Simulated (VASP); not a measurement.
Write the native input for VASP 6.6.1 that does the following.

- Task: single point
- Functional: PBEsol
- Potentials or basis: VASP PAW PBE potentials, release 64 (Ta_pv, N)
- Cutoff: 520 eV
- k mesh: 15 × 15 × 8
- Occupations: gaussian, width 0.15 eV
- Spin: no spin polarisation
- Dipole correction: no
- Further INCAR settings: ALGO = Normal; EDIFF = 1e-07; NBANDS = 24

The structure of TaN lies in POSCAR:

```
TaN
1.0
    2.7736134188      0.0000000000      0.0000000000
   -1.3868067094      2.4020196810      0.0000000000
    0.0000000000      0.0000000000      5.8600190937
Ta N
2 2
Direct
   -0.0327774590      0.0000000000      0.0000000000
    0.0327774590      0.0000000000      0.5000000000
    0.3333333333      0.6666666667      0.2500000000
    0.6666666667      0.3333333333      0.7500000000
```

This cell differs from its parent crystal: atoms displaced along a vibrational mode, the cell strained.

One way to write it, as run:

INCAR

```
SYSTEM = TaN
PREC = Accurate ; ENCUT = 520
EDIFF = 1E-7 ; ISMEAR = 0
SIGMA = 0.15 ; LREAL = .FALSE.
LASPH = .TRUE. ; NELM = 80
ALGO = Normal ; ISIF = 2
LWAVE = .FALSE. ; LCHARG = .FALSE.
GGA = PS ; NBANDS = 24
```

KPOINTS

```
Automatic mesh
0
G
  15 15 8
  0 0 0
```

Potentials or basis: VASP PAW PBE potentials, release 64 (Ta_pv, N).

Run with:

```bash
$ cat potpaw_PBE.64/Ta_pv/POTCAR potpaw_PBE.64/N/POTCAR > POTCAR
$ mpirun -np 1 vasp_std > vasp.out
```

It gave:

```
Pressure               : 36.2 GPa
Largest force          : 1.647 eV/Å
Band gap on the k mesh : zero (bands 16 and 17 overlap by 1.11 eV)
```

Caveat: the cell differs from its parent crystal (atoms displaced along a vibrational mode, the cell strained); the stress differs along the axes, from 20 to 44 GPa; the PAW data sets were made with another functional, which shifts forces and pressure a little; spin-orbit coupling is left out, which moves the levels of the heavy elements.

Wall time 2.6 min on 1 thread of Intel(R) Xeon(R) Platinum 8488C (Sapphire Rapids), on a shared host, peak memory 0.37 GiB.
